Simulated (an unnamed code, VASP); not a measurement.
# H7Rh2: VASP beside the unnamed code

Contents of INCAR:

```
ALGO = Normal
EDIFF = 1E-6
ENCUT = 520
GGA = PE
ISIF = 2
ISMEAR = 0
ISPIN = 2
LASPH = T
LCHARG = F
LMAXMIX = 4
LORBIT = 11
LREAL = F
LWAVE = F
MAGMOM = 0 0 0 0 0 0 0 1 1
NBANDS = 32
NELM = 150
PREC = Accurate
SIGMA = 0.1
```

The input KPOINTS:

```
k-points
0
Gamma
  6 6 4
```

POSCAR

```
H7Rh2
1.0
    4.2183245363      0.0000000000      0.0000000000
   -2.1091622682      3.6531762099      0.0000000000
    0.0000000000      0.0000000000      4.5027024223
H Rh
7 2
Direct
    0.3333333333      0.6666666667      0.0972419422
    0.3333333333      0.6666666667      0.9027580578
    0.6666666667      0.3333333333      0.9027580578
    0.6666666667      0.3333333333      0.0972419422
    0.0000000000      0.0000000000      0.7893032358
    0.0000000000      0.0000000000      0.2106967642
    0.0000000000      0.0000000000      0.0000000000
    0.3333333333      0.6666666667      0.5000000000
    0.6666666667      0.3333333333      0.5000000000
```

Input for the unnamed code:

```yaml
crystal:
  lattice:
    - [4.2183245363, 0.0, 0.0]
    - [-2.1091622682, 3.6531762099, 0.0]
    - [0.0, 0.0, 4.5027024223]
  atoms:
    - { symbol: H, position: [0.3333333333, 0.6666666667, 0.0972419422] }
    - { symbol: H, position: [0.3333333333, 0.6666666667, 0.9027580578] }
    - { symbol: H, position: [0.6666666667, 0.3333333333, 0.9027580578] }
    - { symbol: H, position: [0.6666666667, 0.3333333333, 0.0972419422] }
    - { symbol: H, position: [0.0, 0.0, 0.7893032358] }
    - { symbol: H, position: [0.0, 0.0, 0.2106967642] }
    - { symbol: H, position: [0.0, 0.0, 0.0] }
    - { symbol: Rh, position: [0.3333333333, 0.6666666667, 0.5], spin: 1.0 }
    - { symbol: Rh, position: [0.6666666667, 0.3333333333, 0.5], spin: 1.0 }
basis:
  ecutwfc: 420
kpoints:
  mp_grid: { grid: [6, 6, 4] }
hamiltonian:
  xc: pbe
scf:
  occupations: { method: gaussian, width: 0.1 }
  lower_state_search: "off"
output:
  forces: true
  stress: true
  eigenvalues: true
  populations: true
magnetization:
  spin_polarized: true
```

Alike in both runs: task single point; functional PBE; k mesh 6 × 6 × 4; occupations gaussian, width 0.1 eV; collinear spin.

|  | VASP | unnamed code |
| --- | --- | --- |
| version | VASP 6.6.1 | unnamed code |
| potentials or method | VASP PAW PBE potentials, release 64 (H, Rh_pv) | scalar-relativistic, plane waves, PAW |
| plane-wave cutoff (eV) | 520 | 420 |
| valence electrons in the cell | 37 | 41 |

|  | VASP | unnamed code | unnamed code less VASP |
| --- | --- | --- | --- |
| gap on the k mesh at the Fermi level (eV) | none | none | - |
| pressure (GPa) | 0.1 | 0.3 | +0.14 |
| traceless stress, the component that is largest in VASP (GPa) | -0.10 | -0.09 | +0.008 |
| rms of the force components (eV/Å) | 0.012 | 0.012 | -0.0004 |
| net moment per atom (μB) | 0.14 | 0.14 | 0.000 |
| size of the moment on the site where the two differ most (μB) | 0.59 | 0.42 | -0.176 |

Site moments also hang on the region over which each program counts them. Atom by atom the forces differ by 0.001 eV/Å (rms over components). A gap of «none» marks a metal or a gap that the smearing closes. The functional is the same, so the differences come from potentials, cutoffs and numerics. VASP's potentials hold 37 valence electrons a cell and the unnamed code's 41, so a difference there can come from the potentials and not from the codes.

Time and hardware:

|  | VASP | unnamed code |
| --- | --- | --- |
| wall time | not given | 4 s |
| run on | 1 core | 1 thread |
| processor | AMD EPYC 7R43 (Zen 3) | Intel Xeon 6975P-C (Granite Rapids) |
| launch command | `mpirun -np 1 vasp_std > vasp.out` | `dft run input.yaml --threads 1 --pin off --max-ram 2560MiB --backend cpu --events-out ev --progress --plain --runs-dir out` |

Each time is that of a single run on a shared host, so it is rough. A time includes anything else that the run computed. The unnamed code was a development build.
